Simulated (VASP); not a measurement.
# BaZrO3 (P1) in VASP: single point with r2SCAN

Aim: the single point of BaZrO3 with r2SCAN.

All numbers are computed with VASP 6.6.1; they aren't measurements. Logs are shortened: lines on timing, memory, paths and dates and some standing lists are left out, and cuts for length are marked.

## Step 1: The cell of the first run

The typed cell holds 5 atoms: a = 4.113 Å, b = 4.203 Å, c = 4.146 Å, α = 89.61°, β = 90.42°, γ = 89.86°.

## Step 2: Single point, r2SCAN

POSCAR

```
BaZrO3
1.0
    4.1127114800      0.0051623500     -0.0152506800
    0.0051623500      4.2028972700      0.0140560200
   -0.0152506800      0.0140560200      4.1462805700
O Ba Zr
3 1 1
Direct
    0.0246620000      0.5220760000      0.4817350000
    0.4861510000      0.0005490000      0.5126900000
    0.4875820000      0.4774410000      0.9881430000
    0.9930780000      0.0197060000      0.0131400000
    0.5271100000      0.5124800000      0.4781430000
```

INCAR.step1

```
  PREC = Accurate
  ENCUT = 660
  ISMEAR = -1
  SIGMA = 0.1
  LREAL = F
  LASPH = T
  NELM = 120
  NBANDS = 28
  GGA = PE
  ALGO = Normal
  EDIFF = 1E-5
  LWAVE = T
  LCHARG = F
  GGA_COMPAT = F
```

INCAR.step2

```
  PREC = Accurate
  ENCUT = 660
  EDIFF = 1E-6
  ISMEAR = -1
  SIGMA = 0.1
  LREAL = F
  LASPH = T
  NELM = 120
  ALGO = Normal
  ISIF = 2
  LWAVE = F
  LCHARG = F
  METAGGA = R2SCAN
  LMIXTAU = T
  NBANDS = 28
  ISTART = 1
  GGA_COMPAT = F
```

KPOINTS

```
regular mesh
0
Gamma
  5 4 4
```

Potentials or basis: VASP PAW PBE potentials, release 64 (O, Ba_sv, Zr_sv).

Run with:

```bash
cat potpaw_PBE.64/O/POTCAR potpaw_PBE.64/Ba_sv/POTCAR potpaw_PBE.64/Zr_sv/POTCAR > POTCAR
cp INCAR.step1 INCAR
mpirun -np 1 vasp_std > vasp.out
cp INCAR.step2 INCAR
mpirun -np 1 vasp_std > vasp.out
```

OUTCAR:

```text
PREC = Accurate
   ENCUT = 660
   EDIFF = 1E-6
   ISMEAR = -1
   LREAL = F
   LASPH = T
   NELM = 120
   ISIF = 2
   METAGGA = R2SCAN
   ISTART = 1

 ion  position               nearest neighbor table
   1  0.025  0.522  0.482-   5 2.05   5 2.07   4 2.85   4 2.88   4 3.05   4 3.05
   2  0.486  0.001  0.513-   5 2.06   5 2.16   4 2.89   4 2.91   4 2.93   4 2.95
   3  0.488  0.477  0.988-   5 2.04   5 2.13   4 2.80   4 2.83   4 3.05   4 3.09
   4  0.993  0.020  0.013-   3 2.80   3 2.83   1 2.85   1 2.88   2 2.89   2 2.91   2 2.93   2 2.95
                             1 3.05   1 3.05   3 3.05   3 3.09   5 3.43   5 3.46   5 3.57   5 3.58
   5  0.527  0.512  0.478-   3 2.04   1 2.05   2 2.06   1 2.07   3 2.13   2 2.16   4 3.43   4 3.46
                             4 3.57   4 3.58   4 3.60   4 3.63   4 3.75   4 3.79

  LATTYP: Found a triclinic cell.
 ALAT       =     5.8185017234
 B/A-ratio  =     0.7068388378
 C/A-ratio  =     0.7223378362
 COS(alpha) =     0.0024710656
 COS(beta)  =     0.0065423443
 COS(gamma) =     0.7015783835

  Lattice vectors:

 A1 = (   4.0974608000,   0.0192183700,   4.1310298900)
 A2 = (   4.1127114800,   0.0051623500,  -0.0152506800)
 A3 = (   0.0051623500,   4.2028972700,   0.0140560200)

Analysis of symmetry for initial positions (statically):
=====================================================================
 Subroutine PRICEL returns:
 Original cell was already a primitive cell.

 Routine SETGRP: Setting up the symmetry group for a
 triclinic supercell.

 Subroutine GETGRP returns: Found  1 space group operations
 (whereof  1 operations were pure point group operations)
 out of a pool of  2 trial point group operations.

The static configuration has the point symmetry C_1 .

Analysis of symmetry for dynamics (positions and initial velocities):
=====================================================================
 Subroutine PRICEL returns:
 Original cell was already a primitive cell.

 Routine SETGRP: Setting up the symmetry group for a
 triclinic supercell.

 Subroutine GETGRP returns: Found  1 space group operations
 (whereof  1 operations were pure point group operations)
 out of a pool of  2 trial point group operations.

The dynamic configuration has the point symmetry C_1 .

 Subroutine INISYM returns: Found  1 space group operations
 (whereof  1 operations are pure point group operations),
 and found     1 'primitive' translations

----------------------------------------------------------------------------------------

                                     Primitive cell

  volume of cell :      71.6678

  direct lattice vectors                    reciprocal lattice vectors
     4.112711480  0.005162350 -0.015250680     0.243152289 -0.000301654  0.000895375
     0.005162350  4.202897270  0.014056020    -0.000301654  0.237934179 -0.000807714
    -0.015250680  0.014056020  4.146280570     0.000895375 -0.000807714  0.241186044

  length of vectors
     4.112742996  4.202923945  4.146332442     0.243154125  0.237935741  0.241189059

  position of ions in fractional coordinates (direct lattice)
     0.024662000  0.522076000  0.481735000
     0.486151000  0.000549000  0.512690000
     0.487582000  0.477441000  0.988143000
     0.993078000  0.019706000  0.013140000
     0.527110000  0.512480000  0.478143000

  ion indices of the primitive-cell ions
   primitive index   ion index
                 1           1
                 2           2
                 3           3
                 4           4
                 5           5

----------------------------------------------------------------------------------------

 KPOINTS: regular mesh

Automatic generation of k-mesh.
 Grid dimensions read from file:
 generate k-points for:    5    4    4

 Generating k-lattice:

  Cartesian coordinates                     Fractional coordinates (reciprocal lattice)
     0.048630458 -0.000060331  0.000179075     0.200000000  0.000000000  0.000000000
    -0.000075414  0.059483545 -0.000201928     0.000000000  0.250000000  0.000000000
     0.000223844 -0.000201928  0.060296511    -0.000000000  0.000000000  0.250000000

  Length of vectors
     0.048630825  0.059483935  0.060297265

  Shift w.r.t. Gamma in fractional coordinates (k-lattice)
     0.000000000  0.000000000  0.000000000

 Subroutine IBZKPT returns following result:
 ===========================================

 Found     42 irreducible k-points:

 Following reciprocal coordinates:
            Coordinates               Weight
  0.000000  0.000000  0.000000      1.000000
  0.200000 -0.000000 -0.000000      2.000000
  0.400000 -0.000000  0.000000      2.000000
 -0.000000  0.250000  0.000000      2.000000
  0.200000  0.250000 -0.000000      2.000000
  0.400000  0.250000  0.000000      2.000000
[... 16 lines left out ...]
  0.200000  0.500000  0.250000      2.000000
  0.400000  0.500000  0.250000      2.000000
 [... further k-points ...]
   k-points           NKPTS =     42   k-points in BZ     NKDIM =     42   number of bands    NBANDS=     28
   number of dos      NEDOS =    301   number of ions     NIONS =      5
   total plane-waves  NPLWV =  46656
   dimension x,y,z NGX =    36 NGY =   36 NGZ =   36
   dimension x,y,z NGXF=    72 NGYF=   72 NGZF=   72
   ions per type =               3   1   1
   NGX,Y,Z   is equivalent  to a cutoff of  14.55, 14.24, 14.43 a.u.
   NGXF,Y,Z  is equivalent  to a cutoff of  29.10, 28.48, 28.87 a.u.
 SYSTEM =  unknown system
   PREC   = accura    normal or accurate (medium, high low for compatibility)
   ISTART =      1    job   : 0-new  1-cont  2-samecut
   ICHARG =      0    charge: 1-file 2-atom 10-const
   ISPIN  =      1    spin polarized calculation?
   LNONCOLLINEAR =      F non collinear calculations
   LSORBIT =      F    spin-orbit coupling
   LASPH  =      T    aspherical Exc in radial PAW
   ENCUT  =  660.0 eV  48.51 Ry    6.96 a.u.   8.62  8.80  8.69*2*pi/ulx,y,z
   NELM   =    120;   NELMIN=  2; NELMDL=  0     # of ELM steps
   EDIFF  = 0.1E-05   stopping-criterion for ELM
   LREAL  =      F    real-space projection
   EDIFFG = 0.1E-04   stopping-criterion for IOM
   NSW    =      0    number of steps for IOM
   IBRION =     -1    ionic relax: 0-MD 1-quasi-New 2-CG
   NFREE  =      0    steps in history (QN), initial steepest desc. (CG)
   ISIF   =      2    stress and relaxation
   ISYM   =      2    0-nonsym 1-usesym 2-fastsym
   POTIM  = 0.5000    time-step for ionic-motion
   TEBEG  =    0.0;   TEEND  =   0.0 temperature during run
   PSTRESS=    0.0 pullay stress
   NELECT =      40.0000    total number of electrons
   NUPDOWN=      -1.0000    fix difference up-down
   EMIN   =  10.00;   EMAX   =-10.00  energy-range for DOS
   EFERMI =   0.00;   METHOD = LEGACY
   ISMEAR =    -1;   SIGMA  =   0.10  broadening in eV -4-tet -1-fermi 0-gaus
   EFERMI_NEDOS =   21; number of points for ismear=-14 and -15
   IALGO  =     38    algorithm
   IMIX   =      4    mixing-type and parameters
     AMIX     =   0.40;   BMIX     =  1.00
     AMIX_MAG =   1.60;   BMIX_MAG =  1.00
  volume/ion in A,a.u.               =      14.33        96.73
  Fermi-wavevector in a.u.,A,eV,Ry     =   1.347887  2.547137 24.719051  1.816799
  Thomas-Fermi vector in A             =   2.475601
   LORBIT       =      0    0 simple, 1 ext, 2 COOP (PROOUT), +10 PAW based schemes
   METAGGA = R2SCAN    functional components
   LHFCALC =     F    Hartree Fock is set to
   AEXX    =    0.0000 exact exchange contribution
   IVDW    =     0    specifies the selected vdW correction
   LEPSILON=     F    determine dielectric tensor
   LRPA    =     F    only Hartree local field effects (RPA)
 non-spin polarized calculation
  energy-cutoff  :      660.00
  volume of cell :       71.67
 maximum number of plane-waves:      2784
   NGX = 17   NGY = 17   NGZ = 17

 number of electron      39.9999995 magnetization

 Free energy of the ion-electron system (eV)
  ---------------------------------------------------
  ext. energy  EPLUGINS =         0.00000000
  ---------------------------------------------------
  free energy    TOTEN  =       -84.78300453 eV

  energy without entropy =      -84.78300453  energy(sigma->0) =      -84.78300453

 E-fermi :   5.6673     XC(G=0): -11.5382

 val. band max:        3.6731080462   @ k =   0.4000   0.5000   0.5000
 cond. band min:       7.4545869169   @ k =   0.0000   0.0000   0.0000
 fundamental gap:      3.7814788706
 Fermi energy:         5.6673037775

 k-point     1 :       0.0000    0.0000    0.0000
  band No.  band energies     occupation
      1     -44.7048      2.00000
      2     -22.2646      2.00000
      3     -22.2047      2.00000
      4     -22.1711      2.00000
      5     -22.1511      2.00000
      6     -13.7437      2.00000
[... 20 lines left out ...]
     27      11.9098      0.00000
     28      12.1278      0.00000

 k-point     2 :       0.2000   -0.0000   -0.0000
  band No.  band energies     occupation
      1     -44.7031      2.00000
      2     -22.4475      2.00000
      3     -22.1934      2.00000
      4     -22.1658      2.00000
      5     -22.0791      2.00000
      6     -13.7025      2.00000
[... 20 lines left out ...]
     27      11.9480      0.00000
     28      12.5877      0.00000

 k-point     3 :       0.4000   -0.0000    0.0000
  band No.  band energies     occupation
      1     -44.7002      2.00000
      2     -22.6601      2.00000
      3     -22.1821      2.00000
      4     -22.1603      2.00000
      5     -22.0216      2.00000
      6     -13.8387      2.00000
[... 20 lines left out ...]
     27      11.9063      0.00000
     28      12.7581      0.00000

 k-point     4 :      -0.0000    0.2500    0.0000
  band No.  band energies     occupation
      1     -44.7030      2.00000
      2     -22.4581      2.00000
      3     -22.2028      2.00000
      4     -22.1886      2.00000
      5     -22.0345      2.00000
      6     -13.8421      2.00000
[... 578 lines left out ...]
     27      12.8277      0.00000
     28      13.0444      0.00000

 k-point    23 :       0.2000    0.5000    0.2500
  band No.  band energies     occupation
      1     -44.6972      2.00000
      2     -22.5023      2.00000
      3     -22.3458      2.00000
      4     -22.3173      2.00000
      5     -22.0523      2.00000
      6     -13.3750      2.00000
[... 20 lines left out ...]
     27      12.3868      0.00000
     28      13.2673      0.00000

 k-point    24 :       0.4000    0.5000    0.2500
  band No.  band energies     occupation
      1     -44.6943      2.00000
      2     -22.5223      2.00000
      3     -22.4412      2.00000
      4     -22.3327      2.00000
      5     -22.0830      2.00000
      6     -13.0547      2.00000
[... 20 lines left out ...]
     27      12.7408      0.00000
     28      13.6094      0.00000

 [... further k-points ...]

------------------------ aborting loop because EDIFF is reached ----------------------------------------

  FORCE on cell =-STRESS in cart. coord.  units (eV):
  Direction    XX          YY          ZZ          XY          YZ          ZX
  --------------------------------------------------------------------------------------
  -------------------------------------------------------------------------------------
  Total        4.5956393      2.0659951      3.0677583     -0.1625084     -0.1354312      0.1814542
  in kB      102.7382919     46.1865676     68.5815907     -3.6329736     -3.0276452      4.0565175
  external PRESSURE =      72.5021501 kB  Pullay stress =       0.0000000 kB

 VOLUME and BASIS-vectors are now :
 -----------------------------------------------------------------------------
  energy-cutoff  :      660.00
  volume of cell :       71.67
      direct lattice vectors                 reciprocal lattice vectors
     4.112711480  0.005162350 -0.015250680     0.243152289 -0.000301654  0.000895375
     0.005162350  4.202897270  0.014056020    -0.000301654  0.237934179 -0.000807714
    -0.015250680  0.014056020  4.146280570     0.000895375 -0.000807714  0.241186044

 POSITION                                       TOTAL-FORCE (eV/Angst)
 -----------------------------------------------------------------------------------
      0.09678      2.20113      2.00437        -1.173376     -0.209477     -0.000240
      1.99158      0.01202      2.11835         0.641358      0.298336     -0.365699
      1.99268      2.02304      4.09639         0.571832      0.256018      0.110745
      4.08414      0.08813      0.03961         0.680613     -0.196396     -0.656990
      2.16320      2.16334      1.98168        -0.720427     -0.148482      0.912184
 -----------------------------------------------------------------------------------
    total drift:                               -0.000310     -0.000393     -0.000147

  FREE ENERGIE OF THE ION-ELECTRON SYSTEM (eV)
  ---------------------------------------------------
  free  energy   TOTEN  =       -84.7830045280 eV

  energy  without entropy=      -84.7830045255  energy(sigma->0) =      -84.78300453
```

It took 7.2 min on 1 thread of AMD EPYC 7R43 (Zen 3), shared host; peak memory 0.26 GiB.

Results:

| Quantity | Value |
| --- | --- |
| Free energy | -84.7830 eV |
| Pressure | 7.3 GPa |
| Largest force | 1.192 eV/Å |
| Band gap on the k mesh | 3.78 eV (least direct gap 3.97 eV) |

Forces on the atoms (eV/Å):
```
O   -1.173 -0.209  0.000
O    0.641  0.298 -0.366
O    0.572  0.256  0.111
Ba   0.681 -0.196 -0.657
Zr  -0.720 -0.148  0.912
```

Caveat: the stress differs along the axes, from 5 to 10 GPa; the PAW data sets were made with another functional, which shifts forces and pressure a little; spin-orbit coupling is left out, which moves the levels of the heavy elements. A k mesh can miss the band edges.
